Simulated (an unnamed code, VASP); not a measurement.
## One calculation of Li16O7F, two programs

```
Li F O
1.0
     0.00000    4.61000    4.61000
     4.61000    0.00000    4.61000
     4.61000    4.61000    0.00000
Li F O
16 1 7
Direct
  0.13290 0.13290 0.13392
  0.13338 0.13338 0.60039
  0.13308 0.60054 0.13391
  0.13090 0.62303 0.62375
  0.60054 0.13308 0.13391
  0.62303 0.13090 0.62375
  0.62294 0.62294 0.13165
  0.62313 0.62313 0.62393
  0.37706 0.37706 0.37753
  0.37687 0.37687 0.87018
  0.37697 0.86910 0.37768
  0.39946 0.86692 0.86753
  0.86910 0.37697 0.37768
  0.86692 0.39946 0.86753
  0.86710 0.86710 0.39973
  0.86662 0.86662 0.86715
  0.00000 0.00000 0.00275
  0.00000 0.00000 0.50065
  0.99997 0.49987 0.00086
  0.00003 0.50013 0.50071
  0.49987 0.99997 0.00086
  0.50013 0.00003 0.50071
  0.50000 0.50000 0.00090
  0.50000 0.50000 0.50074
```

Alike in both runs: functional PBE; k mesh 4 × 4 × 4; occupations fermi-dirac, width 0.01 eV; collinear spin.

The unnamed code relaxed the structure, and its values are those at the end. VASP's run is a single point on that final structure, the one shown.

|  | VASP | unnamed code |
| --- | --- | --- |
| version | VASP 6.6.1 | unnamed code |
| potentials or method | VASP PAW PBE potentials, release 64 (Li_sv, F, O) | plane-wave PAW, scalar-relativistic |
| plane-wave cutoff (eV) | 520 | 420 |
| valence electrons in the cell | 97 | 97 |

```csv
,VASP,unnamed code,unnamed code less VASP
rms of the force components (eV/Å),0.013,0.010,-0.0030
net moment per atom (μB),0.02,0.02,0.000
```

With one functional, cell and mesh, what is left measures potentials, basis and numerics. The unnamed code's warnings: stress scf threshold loose.

Noted on VASP's run: the cutoff is under 1.25 times that of the potentials, so the pressure is a little rough.

Cost of the runs:

|  | unnamed code | VASP |
| --- | --- | --- |
| wall time | 209 s | not given |
| run on | 1 thread | 1 core |
| processor | AMD EPYC 7R13 (Zen 3) | Intel Xeon 6975P-C (Granite Rapids) |
| launch command | `dft run input.yaml --threads 1 --pin off --max-ram 3072MiB --backend cpu --events-out ev --progress --plain --runs-dir out` | `mpirun -np 1 vasp_std > vasp.out` |

Each time is that of a single run on a host shared with other jobs, which can slow it. The unnamed code's time covers its whole relaxation, of 5 steps. The unnamed code was a development build. These times show the scale of the cost.
